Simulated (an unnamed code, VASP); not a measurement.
## One calculation of Ta3N3O, two programs

The input INCAR:

```
ALGO = Normal
EDIFF = 1E-7
EDIFFG = -0.01
ENCUT = 600
GGA = PE
GGA_COMPAT = False
IBRION = 2
ISIF = 3
ISMEAR = 0
LASPH = True
LCHARG = False
LREAL = False
LWAVE = False
NELM = 120
NELMIN = 4
NSW = 80
PREC = Accurate
SIGMA = 0.1
```

KPOINTS

```
k-points
0
Gamma
  10 10 10
```

POSCAR

```
Ta3N3O
1.0
    4.4000000000      0.0000000000      0.0000000000
    0.0000000000      4.4000000000      0.0000000000
    0.0000000000      0.0000000000      4.4000000000
Ta N O
3 3 1
Direct
    0.0000000000      0.5000000000      0.5000000000
    0.5000000000      0.0000000000      0.5000000000
    0.5000000000      0.5000000000      0.0000000000
    0.5000000000      0.0000000000      0.0000000000
    0.0000000000      0.5000000000      0.0000000000
    0.0000000000      0.0000000000      0.5000000000
    0.5000000000      0.5000000000      0.5000000000
```

Input for the unnamed code:

```yaml
crystal:
  lattice:
    - [4.4, 0.0, 0.0]
    - [0.0, 4.4, 0.0]
    - [0.0, 0.0, 4.4]
  atoms:
    - { symbol: Ta, position: [0.0, 0.5, 0.5] }
    - { symbol: Ta, position: [0.5, 0.0, 0.5] }
    - { symbol: Ta, position: [0.5, 0.5, 0.0] }
    - { symbol: "N", position: [0.5, 0.0, 0.0] }
    - { symbol: "N", position: [0.0, 0.5, 0.0] }
    - { symbol: "N", position: [0.0, 0.0, 0.5] }
    - { symbol: O, position: [0.5, 0.5, 0.5] }
scf:
  occupations: { method: gaussian, width: 0.1 }
output:
  forces: true
  stress: false
  eigenvalues: true
hamiltonian:
  xc: pbe
kpoints:
  mp_grid: { grid: [10, 10, 10] }
relax:
  f_tol: 0.01
  max_steps: 60
  cell: { stress_tol: 0.05 }
```

Alike in both runs: task relaxation of cell and atoms; functional PBE; k mesh 10 × 10 × 10; occupations gaussian, width 0.1 eV; no spin polarisation.

|  | VASP | unnamed code |
| --- | --- | --- |
| version | VASP 6.6.1 | unnamed code |
| potentials or method | VASP PAW PBE potentials, release 64 (Ta_pv, N, O) | scalar-relativistic, plane waves, PAW |
| plane-wave cutoff (eV) | 600 | 420 |
| valence electrons in the cell | 54 | 60 |

The unnamed code gave:

* gap on the k mesh at the Fermi level, each at its own relaxed structure (eV): none
* relaxed volume (Å³/atom): 11.39
* relaxed length of the cell vector where the two differ most in proportion (Å): 4.304

Problem. Estimate VASP's values.

Solution. gap on the k mesh at the Fermi level, each at its own relaxed structure (eV): none; relaxed volume (Å³/atom): 11.41; relaxed length of the cell vector where the two differ most in proportion (Å): 4.307.

A gap of «none» marks a metal or a gap that the smearing closes. VASP's potentials hold 54 valence electrons a cell and the unnamed code's 60, so a difference there can come from the potentials and not from the codes.

Neither program's run includes spin-orbit coupling.

Cost of the runs:

- unnamed code: 24 s of wall time on 4 threads of an Arm Neoverse V1, started by `dft run input.yaml --threads 4 --pin off --max-ram 10240MiB --backend cpu --events-out ev --progress --plain --runs-dir out`.

Each run was timed once on a shared host, so it is rough. The unnamed code's time covers its whole relaxation, of 7 steps. The unnamed code was a development build. These times show the scale of the cost.
